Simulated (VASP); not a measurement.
The system is Mo3W.

```
Mo W
1.0
     0.06619    3.17316    3.31092
     3.17951    3.17975    0.05960
    -3.11419    6.23459   -3.26537
Mo W
6 2
Direct
  0.11726 0.13724 0.61268
  0.62697 0.61711 0.12416
  0.37191 0.38744 0.86129
  0.89484 0.84568 0.37839
  0.99567 0.00646 0.01390
  0.50729 0.48796 0.49557
  0.73398 0.76794 0.75056
  0.25208 0.25018 0.26345
```

```yaml
Program: VASP 6.6.1
Task: relaxation of cell and atoms
Functional: PBE
Potentials_or_basis: VASP PAW PBE potentials, release 64 (Mo_sv, W_sv)
Cutoff: 500 eV
k_mesh: 6 × 6 × 6
Occupations: gaussian, width 0.2 eV
Spin: no spin polarisation
```

At the start: pressure -3.4 GPa; volume 16.26 Å³/atom.

Question: Where does the relaxation end?

Answer: Over 12 steps the energy falls by 87.7 meV/atom and the volume is 15.90 Å³/atom (-2.2 %); space group P1 (No. 1, to 0.1 Å) before, Fm-3m (No. 225, to 0.1 Å).

Step by step:
| step | energy change (eV) | largest force (eV/Å) | pressure (GPa) | volume (Å³) |
| --- | --- | --- | --- | --- |
| 1 | 0.0000 | 1.8898 | -3.36 | 130.06 |
| 2 | -0.5193 | 0.7118 | 8.52 | 123.57 |
| 3 | -0.5509 | 0.8214 | 5.87 | 124.72 |
| 4 | -0.4750 | 0.5419 | -9.63 | 132.33 |
| 5 | -0.6553 | 0.4385 | -1.37 | 127.90 |
| 6 | -0.6948 | 0.2302 | 0.14 | 127.12 |
| 7 | -0.6949 | 0.2341 | 0.23 | 127.08 |
| 8 | -0.7000 | 0.0937 | -0.38 | 127.36 |
| 9 | -0.7003 | 0.0761 | -0.58 | 127.46 |
| 10 | -0.6990 | 0.0563 | 1.17 | 126.64 |
| 11 | -0.7012 | 0.0510 | 0.09 | 127.14 |
| 12 | -0.7015 | 0.0192 | 0.01 | 127.18 |

Final structure:
```
CELL_PARAMETERS angstrom
0.00104 3.16621 3.16518
3.16607 3.16603 -0.00016
-3.17555 6.34114 -3.17436
ATOMIC_POSITIONS crystal
Mo 0.12487 0.12521 0.62501
Mo 0.62503 0.62499 0.12504
Mo 0.37474 0.37520 0.87511
Mo 0.87525 0.87469 0.37507
Mo 0.99996 0.00017 0.99981
Mo 0.50008 0.49972 0.50001
W 0.74985 0.75015 0.74994
W 0.25022 0.24988 0.25001
```

Run time: the PBE cell relaxation behind this (8 atoms in its input) took 66 min of wall time on 4 MPI ranks of virtual AMD Turin. Command: `mpirun -np 4 vasp_std > vasp.out`. The host was shared with other jobs, which can slow a run.
